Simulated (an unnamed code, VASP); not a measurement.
# One calculation of In3GaAs4, two programs

INCAR

```
ALGO     = Normal         # electronic algorithm
EDIFF    = 1E-6           # SCF threshold, eV
EDIFFG   = -0.04          # ionic threshold
ENCUT    = 600            # plane-wave cutoff, eV
GGA      = PE             # functional
IBRION   = 2              # ionic algorithm
ISIF     = 3              # what is computed and relaxed
ISMEAR   = 0              # smearing method
LASPH    = T              # aspherical terms in the spheres
LCHARG   = F              # write CHGCAR
LREAL    = F              # projectors in reciprocal space
LWAVE    = F              # write WAVECAR
NELM     = 80             # most SCF steps
NSW      = 90             # ionic steps
PREC     = Accurate       # precision mode
SIGMA    = 0.1            # smearing width, eV
```

File KPOINTS:

```
k-points
0
Gamma
  6 6 2
```

File POSCAR:

```
In3GaAs4
1.0
    4.0556765900      0.0000000000      0.0000000000
   -2.0278383000      3.5123189600      0.0000000000
    0.0000000000      0.0000000000     13.3769998500
In Ga As
3 1 4
Direct
    0.3333333300      0.6666666700      0.9999920400
    0.6666666700      0.3333333300      0.2499920400
    0.6666666700      0.3333333300      0.7499920400
    0.3333333300      0.6666666700      0.4999920400
    0.3333333300      0.6666666700      0.1870079500
    0.3333333300      0.6666666700      0.6870079500
    0.6666666700      0.3333333300      0.4370079500
    0.6666666700      0.3333333300      0.9370079500
```

Input for the unnamed code:

```yaml
crystal:
  lattice:
    - [4.05567659, 0.0, 0.0]
    - [-2.0278383, 3.51231896, 0.0]
    - [0.0, 0.0, 13.37699985]
  atoms:
    - { symbol: In, position: [0.33333333, 0.66666667, 0.99999204] }
    - { symbol: In, position: [0.66666667, 0.33333333, 0.24999204] }
    - { symbol: In, position: [0.66666667, 0.33333333, 0.74999204] }
    - { symbol: Ga, position: [0.33333333, 0.66666667, 0.49999204] }
    - { symbol: As, position: [0.33333333, 0.66666667, 0.18700795] }
    - { symbol: As, position: [0.33333333, 0.66666667, 0.68700795] }
    - { symbol: As, position: [0.66666667, 0.33333333, 0.43700795] }
    - { symbol: As, position: [0.66666667, 0.33333333, 0.93700795] }
basis:
  ecutwfc: 420
kpoints:
  mp_grid: { grid: [6, 6, 2] }
hamiltonian:
  xc: pbe
scf:
  occupations: { method: gaussian, width: 0.1 }
  lower_state_search: "off"
output:
  forces: true
  stress: true
  eigenvalues: true
relax:
  adjacent_minimum: "off"
  f_tol: 0.04
  max_steps: 70
  cell: { stress_tol: 0.4 }
```

Alike in both runs: task relaxation of cell and atoms; functional PBE; k mesh 6 × 6 × 2; occupations gaussian, width 0.1 eV; no spin polarisation.

|  | VASP | unnamed code |
| --- | --- | --- |
| version | VASP 6.6.1 | unnamed code |
| potentials or method | VASP PAW PBE potentials, release 64 (In_d, Ga_d, As) | scalar-relativistic, plane waves, PAW |
| plane-wave cutoff (eV) | 600 | 420 |
| valence electrons in the cell | 72 | 112 |

VASP gave:

- gap on the k mesh at the Fermi level, each at its own relaxed structure (eV): none
- relaxed volume (Å³/atom): 28.19
- relaxed length of the cell vector where the two differ most in proportion (Å): 4.293

Problem. What did the unnamed code give for the same quantities?

Solution. gap on the k mesh at the Fermi level, each at its own relaxed structure (eV): none; relaxed volume (Å³/atom): 28.13; relaxed length of the cell vector where the two differ most in proportion (Å): 4.289.

A gap of «none» marks a metal or a gap that the smearing closes. VASP's potentials hold 72 valence electrons a cell and the unnamed code's 112, so a difference there can come from the potentials and not from the codes.

Noted on VASP's run: the volume moved by over 15 %.

Run times:

- unnamed code: 83 s of wall time on 1 thread of an Intel Xeon Platinum 8375C (Ice Lake), started by `dft run input.yaml --threads 1 --pin off --max-ram 2560MiB --backend cpu --events-out ev --progress --plain --runs-dir out`.

Each time is that of a single run on a host shared with other jobs, which can slow it. The unnamed code's time covers its whole relaxation, of 5 steps. The unnamed code was a development build. These times show the scale of the cost.
